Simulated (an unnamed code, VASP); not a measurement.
## Na in VASP and in the unnamed code

```
Na
1.0
     3.76700    0.00000    0.00000
    -1.88350    3.26232    0.00000
     0.00000    0.00000    6.15400
Na
2
Direct
  0.33333 0.66667 0.22563
  0.66667 0.33333 0.75000
```

Alike in both runs: task single point; functional r2SCAN; k mesh 12 × 12 × 8; occupations gaussian, width 0.15 eV; no spin polarisation.

|  | VASP | unnamed code |
| --- | --- | --- |
| version | VASP 6.6.1 | unnamed code |
| potentials or method | VASP PAW PBE potentials, release 64 (Na_pv) | scalar-relativistic, plane waves, PAW |
| plane-wave cutoff (eV) | 520 | 500 |
| valence electrons in the cell | 14 | 18 |

```tsv
	VASP	unnamed code	unnamed code less VASP
gap on the k mesh at the Fermi level (eV)	none	none	-
pressure (GPa)	0.1	0.0	-0.03
traceless stress, the component that is largest in VASP (GPa)	-0.07	-0.05	+0.021
rms of the force components (eV/Å)	0.062	0.068	+0.0065
```

VASP's potentials were made for PBE, not for r2SCAN. Atom by atom the forces differ by 0.006 eV/Å (rms over components). A gap of «none» marks a metal or a gap that the smearing closes. VASP's potentials hold 14 valence electrons a cell and the unnamed code's 18, so a difference there can come from the potentials and not from the codes.

Run times:

|  | VASP | unnamed code |
| --- | --- | --- |
| wall time | not given | 17 s |
| run on | 1 core | 1 thread |
| processor | Intel Xeon Platinum 8259CL (Skylake/Cascade Lake) | Arm Neoverse V1 |
| launch command | `mpirun -np 1 vasp_std > vasp.out` | `dft run input.yaml --threads 1 --pin off --max-ram 2560MiB --backend cpu --events-out ev --progress --plain --runs-dir out` |

Each time is that of a single run on a shared host, so it is rough. A time includes anything else that the run computed. The unnamed code was a development build. These times show the scale of the cost.
